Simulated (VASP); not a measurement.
A run of VASP 6.6.1 is set up as follows.

Contents of INCAR:

```
SYSTEM = MgS
PREC = Accurate
ENCUT = 520
EDIFF = 1E-7
ISMEAR = 0
SIGMA = 0.02
LREAL = .FALSE.
LASPH = .TRUE.
NELM = 120
ALGO = Normal
ISIF = 2
LWAVE = .FALSE.
LCHARG = .FALSE.
GGA = PS
IBRION = 2
NSW = 60
EDIFFG = -0.002
GGA_COMPAT = .FALSE.
NELMIN = 4
```

The input KPOINTS:

```
regular mesh
0
G
  6 6 6
  0 0 0
```

File POSCAR:

```
MgS
1.0
    0.0000000000      2.7974445212      2.8545647237
    2.7974445212      0.0000000000      2.8545647237
    2.7974445212      2.7974445212      0.0000000000
Mg S
1 1
Direct
    0.0000000000      0.0000000000      0.0000000000
    0.2500000000      0.2500000000      0.2500000000
```

Potentials or basis: VASP PAW PBE potentials, release 64 (Mg, S).

Command:

```console
$ cat potpaw_PBE.64/Mg/POTCAR potpaw_PBE.64/S/POTCAR > POTCAR
$ mpirun -np 1 vasp_std > vasp.out
```

Predict the band gap on the k mesh.

3.35 eV.

Stress tensor (GPa, compression positive):
```
0.64 0.00 0.00
0.00 0.64 0.00
0.00 0.00 0.23
```

Caveat: the cell differs from its parent crystal (strained cell); the PAW data sets were made with another functional, which shifts forces and pressure a little. A k mesh can miss the band edges.

The PBEsol relaxation behind this (2 atoms in its input) took 15 s on one MPI rank of Intel Xeon 8481C. The host was shared, so the time is rough.
